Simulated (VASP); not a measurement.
A run of VASP 6.6.1 is set up as follows.

The input POSCAR:

```
Na
1.0
   -2.1101023546      2.1101023546      2.1101023546
    2.1101023546     -2.1101023546      2.1101023546
    2.1101023546      2.1101023546     -2.1101023546
Na
1
Direct
    0.0000000000      0.0000000000      0.0000000000
```

The input INCAR.step1:

```
PREC = Accurate ; ENCUT = 550
ISMEAR = -1 ; SIGMA = 0.05
LREAL = False ; LASPH = True
NELM = 120 ; GGA = PE
ALGO = Normal ; EDIFF = 1E-5
LWAVE = True ; LCHARG = False
GGA_COMPAT = False ; IBRION = 2
ISIF = 3 ; EDIFFG = -0.005
NELMIN = 4 ; NSW = 100
```

Contents of INCAR.step2:

```
PREC = Accurate ; ENCUT = 550
EDIFF = 1E-7 ; ISMEAR = -1
SIGMA = 0.05 ; LREAL = False
LASPH = True ; NELM = 120
ALGO = Normal ; ISIF = 3
LWAVE = False ; LCHARG = False
METAGGA = R2SCAN ; LMIXTAU = True
IBRION = 2 ; NSW = 80
EDIFFG = -0.02 ; ISTART = 1
GGA_COMPAT = False ; NELMIN = 4
```

Contents of KPOINTS:

```
Automatic mesh
0
Gamma
  7 7 7
```

Potentials or basis: VASP PAW PBE potentials, release 64 (Na_pv).

Launch:

```bash
$ cat potpaw_PBE.64/Na_pv/POTCAR > POTCAR
$ cp INCAR.step1 INCAR
$ mpirun -np 1 vasp_std > vasp.out
$ cp INCAR.step2 INCAR
$ mpirun -np 1 vasp_std > vasp.out
```

(1) What does it give for the space group after relaxing (to 0.1 Å)?

(2) Predict the band gap on the k mesh.

(3) Estimate the relaxed cell.

Results:

(1) Im-3m (No. 229).

(2) zero (an odd number of electrons rules out a gap without spin polarisation).

(3) a = 3.659 Å, b = 3.659 Å, c = 3.659 Å, α = 109.47°, β = 109.47°, γ = 109.47°.

Time and hardware: the r2SCAN cell relaxation behind this took 48 s (wall time) on one MPI rank of Intel Xeon 8481C. The host was shared with other jobs, which can slow a run.
